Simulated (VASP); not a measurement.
# TiTe2 (R3m) in VASP: notebook

TiTe2 is run at these levels: PBE, r2SCAN; tasks: single point.

All numbers are computed with VASP 6.6.1; they aren't measurements. Logs are shortened: lines on timing, memory, paths and dates and some standing lists are left out, and cuts for length are marked.

## 1. The cell of the first run

Symmetry: R3m, No. 160, trigonal system. The conventional cell has a = 3.760 Å, b = 3.760 Å, c = 20.445 Å, α = 90.00°, β = 90.00°, γ = 120.00°. Within 3.8 Å of Ti (site symmetry 3m) lie 6 Te at 2.78 to 2.80 Å and 6 Ti at 3.76 Å. Te (site symmetry 3m) has 3 Ti at 2.80 Å and 7 Te at 3.50 to 3.76 Å within 3.8 Å. Te (site symmetry 3m) has 3 Ti at 2.78 Å and 7 Te at 3.50 to 3.76 Å within 3.8 Å.

## 2. Single point, PBE

The input, INCAR:

```
SYSTEM = TiTe2
PREC = Accurate ; ENCUT = 520
EDIFF = 1E-6 ; ISMEAR = -1
SIGMA = 0.02 ; LREAL = .False.
LASPH = .True. ; NELM = 100
ALGO = Normal ; ISIF = 2
LWAVE = .False. ; LCHARG = .False.
GGA = PE ; NBANDS = 19
```

The input, KPOINTS:

```
Automatic mesh
0
Gamma
  8 8 8
  0 0 0
```

The input, POSCAR:

```
TiTe2
1.0
    1.8800618786      1.0854542317      6.8151507002
   -1.8800618786      1.0854542317      6.8151507002
    0.0000000000     -2.1709084634      6.8151507002
Ti Te
1 2
Direct
   -0.0003050364     -0.0003050364     -0.0003050364
    0.4191340043      0.4191340043      0.4191340043
    0.2478376988      0.2478376988      0.2478376988
```

Potentials or basis: VASP PAW PBE potentials, release 64 (Ti_sv, Te).

Command:

```bash
> cat potpaw_PBE.64/Ti_sv/POTCAR potpaw_PBE.64/Te/POTCAR > POTCAR
> mpirun -np 1 vasp_std > vasp.out
```

OUTCAR:

```text
SYSTEM = TiTe2
   PREC = Accurate
   ENCUT = 520
   EDIFF = 1E-6
   ISMEAR = -1
   LREAL = .False.
   LASPH = .True.
   NELM = 100
   ISIF = 2
   GGA = PE

 ion  position               nearest neighbor table
   1  1.000  1.000  1.000-   3 2.78   3 2.78   3 2.78   2 2.80   2 2.80   2 2.80
   2  0.419  0.419  0.419-   1 2.80   1 2.80   1 2.80   3 3.50
   3  0.248  0.248  0.248-   1 2.78   1 2.78   1 2.78   2 3.50

  LATTYP: Found a trigonal (rhomboedric) cell.
 ALAT       =     7.1525605641
 COS(alpha) =     0.8618180889

  Lattice vectors:

 A1 = (   1.8800618786,   1.0854542317,   6.8151507002)
 A2 = (  -1.8800618786,   1.0854542317,   6.8151507002)
 A3 = (   0.0000000000,  -2.1709084634,   6.8151507002)

Analysis of symmetry for initial positions (statically):
=====================================================================
 Subroutine PRICEL returns:
 Original cell was already a primitive cell.

 Routine SETGRP: Setting up the symmetry group for a
 trigonal (rhombohedral) supercell.

 Subroutine GETGRP returns: Found  6 space group operations
 (whereof  6 operations were pure point group operations)
 out of a pool of 12 trial point group operations.

The static configuration has the point symmetry C_3v.

Analysis of symmetry for dynamics (positions and initial velocities):
=====================================================================
 Subroutine PRICEL returns:
 Original cell was already a primitive cell.

 Routine SETGRP: Setting up the symmetry group for a
 trigonal (rhombohedral) supercell.

 Subroutine GETGRP returns: Found  6 space group operations
 (whereof  6 operations were pure point group operations)
 out of a pool of 12 trial point group operations.

The dynamic configuration has the point symmetry C_3v.

 Subroutine INISYM returns: Found  6 space group operations
 (whereof  6 operations are pure point group operations),
 and found     1 'primitive' translations

----------------------------------------------------------------------------------------

                                     Primitive cell

  volume of cell :      83.4469

  direct lattice vectors                    reciprocal lattice vectors
     1.880061879  1.085454232  6.815150700     0.265948693  0.153545550  0.048910633
    -1.880061879  1.085454232  6.815150700    -0.265948693  0.153545550  0.048910633
     0.000000000 -2.170908463  6.815150700     0.000000000 -0.307091099  0.048910633

  length of vectors
     7.152560564  7.152560564  7.152560564     0.310961723  0.310961723  0.310961723

  position of ions in fractional coordinates (direct lattice)
     0.999694964  0.999694964  0.999694964
     0.419134004  0.419134004  0.419134004
     0.247837699  0.247837699  0.247837699

  ion indices of the primitive-cell ions
   primitive index   ion index
                 1           1
                 2           2
                 3           3

----------------------------------------------------------------------------------------

 KPOINTS: Automatic mesh

Automatic generation of k-mesh.
 Grid dimensions read from file:
 generate k-points for:    8    8    8

 Generating k-lattice:

  Cartesian coordinates                     Fractional coordinates (reciprocal lattice)
     0.033243587  0.019193194  0.006113829     0.125000000 -0.000000000  0.000000000
    -0.033243587  0.019193194  0.006113829    -0.000000000  0.125000000  0.000000000
     0.000000000 -0.038386387  0.006113829     0.000000000  0.000000000  0.125000000

  Length of vectors
     0.038870215  0.038870215  0.038870215

  Shift w.r.t. Gamma in fractional coordinates (k-lattice)
     0.000000000  0.000000000  0.000000000

 Subroutine IBZKPT returns following result:
 ===========================================

 Found     65 irreducible k-points:

 Following reciprocal coordinates:
            Coordinates               Weight
  0.000000  0.000000  0.000000      1.000000
  0.125000  0.000000  0.000000      6.000000
  0.250000  0.000000  0.000000      6.000000
  0.375000 -0.000000  0.000000      6.000000
  0.500000  0.000000  0.000000      3.000000
  0.125000  0.125000  0.000000      6.000000
[... 16 lines left out ...]
  0.250000  0.125000  0.125000      6.000000
  0.375000  0.125000  0.125000      6.000000
 [... further k-points ...]
   k-points           NKPTS =     65   k-points in BZ     NKDIM =     65   number of bands    NBANDS=     19
   number of dos      NEDOS =    301   number of ions     NIONS =      3
   total plane-waves  NPLWV = 157464
   dimension x,y,z NGX =    54 NGY =   54 NGZ =   54
   dimension x,y,z NGXF=   108 NGYF=  108 NGZF=  108
   ions per type =               1   2
   NGX,Y,Z   is equivalent  to a cutoff of  12.55, 12.55, 12.55 a.u.
   NGXF,Y,Z  is equivalent  to a cutoff of  25.10, 25.10, 25.10 a.u.
 SYSTEM =  TiTe2
   PREC   = accura    normal or accurate (medium, high low for compatibility)
   ISTART =      0    job   : 0-new  1-cont  2-samecut
   ICHARG =      2    charge: 1-file 2-atom 10-const
   ISPIN  =      1    spin polarized calculation?
   LNONCOLLINEAR =      F non collinear calculations
   LSORBIT =      F    spin-orbit coupling
   LASPH  =      T    aspherical Exc in radial PAW
   ENCUT  =  520.0 eV  38.22 Ry    6.18 a.u.  13.30 13.30 13.30*2*pi/ulx,y,z
   NELM   =    100;   NELMIN=  2; NELMDL= -5     # of ELM steps
   EDIFF  = 0.1E-05   stopping-criterion for ELM
   LREAL  =      F    real-space projection
   EDIFFG = 0.1E-04   stopping-criterion for IOM
   NSW    =      0    number of steps for IOM
   IBRION =     -1    ionic relax: 0-MD 1-quasi-New 2-CG
   NFREE  =      0    steps in history (QN), initial steepest desc. (CG)
   ISIF   =      2    stress and relaxation
   ISYM   =      2    0-nonsym 1-usesym 2-fastsym
   POTIM  = 0.5000    time-step for ionic-motion
   TEBEG  =    0.0;   TEEND  =   0.0 temperature during run
   PSTRESS=    0.0 pullay stress
   NELECT =      24.0000    total number of electrons
   NUPDOWN=      -1.0000    fix difference up-down
   EMIN   =  10.00;   EMAX   =-10.00  energy-range for DOS
   EFERMI =   0.00;   METHOD = LEGACY
   ISMEAR =    -1;   SIGMA  =   0.02  broadening in eV -4-tet -1-fermi 0-gaus
   EFERMI_NEDOS =   21; number of points for ismear=-14 and -15
   IALGO  =     38    algorithm
   IMIX   =      4    mixing-type and parameters
     AMIX     =   0.40;   BMIX     =  1.00
     AMIX_MAG =   1.60;   BMIX_MAG =  1.00
  volume/ion in A,a.u.               =      27.82       187.71
  Fermi-wavevector in a.u.,A,eV,Ry     =   1.080625  2.042086 15.888217  1.167751
  Thomas-Fermi vector in A             =   2.216621
   LORBIT       =      0    0 simple, 1 ext, 2 COOP (PROOUT), +10 PAW based schemes
   GGA     = PE    functional components
   LHFCALC =     F    Hartree Fock is set to
   AEXX    =    0.0000 exact exchange contribution
   IVDW    =     0    specifies the selected vdW correction
   LEPSILON=     F    determine dielectric tensor
   LRPA    =     F    only Hartree local field effects (RPA)
 non-spin polarized calculation
  energy-cutoff  :      520.00
  volume of cell :       83.45
 maximum number of plane-waves:      2262
 NGX is ok and might be reduce to    54

 number of electron      24.0000000 magnetization

 Free energy of the ion-electron system (eV)
  ---------------------------------------------------
  ext. energy  EPLUGINS =         0.00000000
  ---------------------------------------------------
  free energy    TOTEN  =       -15.90503407 eV

  energy without entropy =      -15.90175228  energy(sigma->0) =      -15.90339317

 E-fermi :   6.2216     XC(G=0):  -9.6320

 val. band max:        6.2195060428   @ k =   0.5000   0.0000   0.0000
 cond. band min:       6.2239323883   @ k =  -0.2500   0.2500   0.2500
 fundamental gap:      0.0044263456
 Fermi energy:         6.2216198649

 k-point     1 :       0.0000    0.0000    0.0000
  band No.  band energies     occupation
      1     -51.0077      2.00000
      2     -27.3065      2.00000
      3     -27.3065      2.00000
      4     -27.1558      2.00000
      5      -5.9189      2.00000
      6      -4.5440      2.00000
[... 11 lines left out ...]
     18      11.1981      0.00000
     19      12.9921      0.00000

 k-point     2 :       0.1250    0.0000    0.0000
  band No.  band energies     occupation
      1     -51.0072      2.00000
      2     -27.3128      2.00000
      3     -27.3079      2.00000
      4     -27.1543      2.00000
      5      -5.7539      2.00000
      6      -4.4377      2.00000
[... 11 lines left out ...]
     18      11.9745      0.00000
     19      13.4521      0.00000

 k-point     3 :       0.2500    0.0000    0.0000
  band No.  band energies     occupation
      1     -51.0061      2.00000
      2     -27.3280      2.00000
      3     -27.3115      2.00000
      4     -27.1508      2.00000
      5      -5.3024      2.00000
      6      -4.1528      2.00000
[... 11 lines left out ...]
     18      12.1727      0.00000
     19      12.3394      0.00000

 k-point     4 :       0.3750   -0.0000    0.0000
  band No.  band energies     occupation
      1     -51.0050      2.00000
      2     -27.3431      2.00000
      3     -27.3150      2.00000
      4     -27.1474      2.00000
      5      -4.7350      2.00000
      6      -3.8175      2.00000
[... 11 lines left out ...]
     18      10.7582      0.00000
     19      11.9679      0.00000

 k-point     5 :       0.5000    0.0000    0.0000
  band No.  band energies     occupation
      1     -51.0046      2.00000
      2     -27.3494      2.00000
      3     -27.3164      2.00000
      4     -27.1459      2.00000
      5      -4.4405      2.00000
      6      -3.6617      2.00000
[... 11 lines left out ...]
     18      10.3593      0.00000
     19      11.5859      0.00000

 k-point     6 :       0.1250    0.1250    0.0000
  band No.  band energies     occupation
      1     -51.0072      2.00000
      2     -27.3128      2.00000
      3     -27.3079      2.00000
      4     -27.1543      2.00000
      5      -5.7430      2.00000
      6      -4.4587      2.00000
[... 11 lines left out ...]
     18      12.0412      0.00000
     19      13.3846      0.00000

 k-point     7 :       0.2500    0.1250    0.0000
  band No.  band energies     occupation
      1     -51.0065      2.00000
      2     -27.3229      2.00000
      3     -27.3111      2.00000
      4     -27.1519      2.00000
      5      -5.4239      2.00000
      6      -4.2784      2.00000
[... 11 lines left out ...]
     18      12.8212      0.00000
     19      13.2655      0.00000

 k-point     8 :       0.3750    0.1250   -0.0000
  band No.  band energies     occupation
      1     -51.0054      2.00000
      2     -27.3365      2.00000
      3     -27.3161      2.00000
      4     -27.1484      2.00000
      5      -4.8986      2.00000
      6      -3.9645      2.00000
[... 256 lines left out ...]
 k-point    20 :      -0.3750    0.3750    0.0000
  band No.  band energies     occupation
      1     -51.0042      2.00000
      2     -27.3424      2.00000
      3     -27.3289      2.00000
      4     -27.1449      2.00000
      5      -4.1824      2.00000
      6      -3.6594      2.00000
[... 11 lines left out ...]
     18      10.8633      0.00000
     19      11.7633      0.00000

 k-point    21 :       0.5000    0.5000    0.0000
  band No.  band energies     occupation
      1     -51.0046      2.00000
      2     -27.3494      2.00000
      3     -27.3164      2.00000
      4     -27.1459      2.00000
      5      -4.3117      2.00000
      6      -3.8421      2.00000
[... 11 lines left out ...]
     18      10.9292      0.00000
     19      11.8033      0.00000

 k-point    22 :       0.1250    0.1250    0.1250
  band No.  band energies     occupation
      1     -51.0077      2.00000
      2     -27.3065      2.00000
      3     -27.3065      2.00000
      4     -27.1557      2.00000
      5      -5.8863      2.00000
      6      -4.6077      2.00000
[... 11 lines left out ...]
     18      11.3172      0.00000
     19      12.9713      0.00000

 k-point    23 :       0.2500    0.1250    0.1250
  band No.  band energies     occupation
      1     -51.0072      2.00000
      2     -27.3128      2.00000
      3     -27.3079      2.00000
      4     -27.1543      2.00000
      5      -5.7015      2.00000
      6      -4.5353      2.00000
[... 11 lines left out ...]
     18      12.0762      0.00000
     19      13.5549      0.00000

 k-point    24 :       0.3750    0.1250    0.1250
  band No.  band energies     occupation
      1     -51.0061      2.00000
      2     -27.3280      2.00000
      3     -27.3115      2.00000
      4     -27.1508      2.00000
      5      -5.2383      2.00000
      6      -4.2620      2.00000
[... 11 lines left out ...]
     18      12.0370      0.00000
     19      12.5614      0.00000

 [... further k-points ...]

------------------------ aborting loop because EDIFF is reached ----------------------------------------

  FORCE on cell =-STRESS in cart. coord.  units (eV):
  Direction    XX          YY          ZZ          XY          YZ          ZX
  --------------------------------------------------------------------------------------
  -------------------------------------------------------------------------------------
  Total        0.3673408      0.3673408      0.7948491      0.0000000      0.0000000      0.0000000
  in kB        7.0529266      7.0529266     15.2610669      0.0000000      0.0000000      0.0000000
  external PRESSURE =       9.7889734 kB  Pullay stress =       0.0000000 kB

 VOLUME and BASIS-vectors are now :
 -----------------------------------------------------------------------------
  energy-cutoff  :      520.00
  volume of cell :       83.45
      direct lattice vectors                 reciprocal lattice vectors
     1.880061879  1.085454232  6.815150700     0.265948693  0.153545550  0.048910633
    -1.880061879  1.085454232  6.815150700    -0.265948693  0.153545550  0.048910633
     0.000000000 -2.170908463  6.815150700     0.000000000 -0.307091099  0.048910633

 POSITION                                       TOTAL-FORCE (eV/Angst)
 -----------------------------------------------------------------------------------
      0.00000      0.00000     20.43922         0.000000      0.000000     -0.009069
      0.00000      0.00000      8.56938         0.000000      0.000000      0.164123
      0.00000      0.00000      5.06715         0.000000      0.000000     -0.155054
 -----------------------------------------------------------------------------------
    total drift:                               -0.000000     -0.000000      0.000477

  FREE ENERGIE OF THE ION-ELECTRON SYSTEM (eV)
  ---------------------------------------------------
  free  energy   TOTEN  =       -15.9050340702 eV

  energy  without entropy=      -15.9017522792  energy(sigma->0) =      -15.90339317
```

Run time: 7.2 min. Hardware: 1 thread of Intel Xeon Platinum 8124M at 3.00GHz (Skylake/Cascade Lake), shared host; peak memory 0.43 GiB.

What came out:

* Free energy: -15.9050 eV
* Pressure: 1.0 GPa
* Largest force: 0.164 eV/Å
* Band gap on the k mesh: zero (bands 12 and 13 overlap by 0.54 eV)

Forces in eV/Å, atoms in the order of the input:
```
Ti   0.000  0.000 -0.009
Te   0.000  0.000  0.164
Te   0.000  0.000 -0.155
```

Levels at points of the mesh, in eV from the Fermi level:
```csv
k point,band 9,band 10,band 11,band 12,band 13,band 14,band 15,band 16
"(0.00, 0.00, 0.00)",-1.04,-0.30,-0.30,0.54,0.62,2.46,2.46,2.83
"(0.50, 0.00, 0.00)",-2.97,-1.61,-0.60,-0.54,0.00,1.48,1.72,2.88
"(0.50, 0.50, 0.00)",-2.50,-1.43,-1.22,-0.86,0.02,1.43,1.75,2.65
"(0.50, 0.50, 0.50)",-1.08,-1.08,-0.24,-0.24,1.14,2.62,2.62,2.67
```

Caveat: spin-orbit coupling is left out, which moves the levels of the heavy elements.

[end of part 1 of 2]

The gap in the log of VASP goes by the Fermi energy; the results here count the filled bands.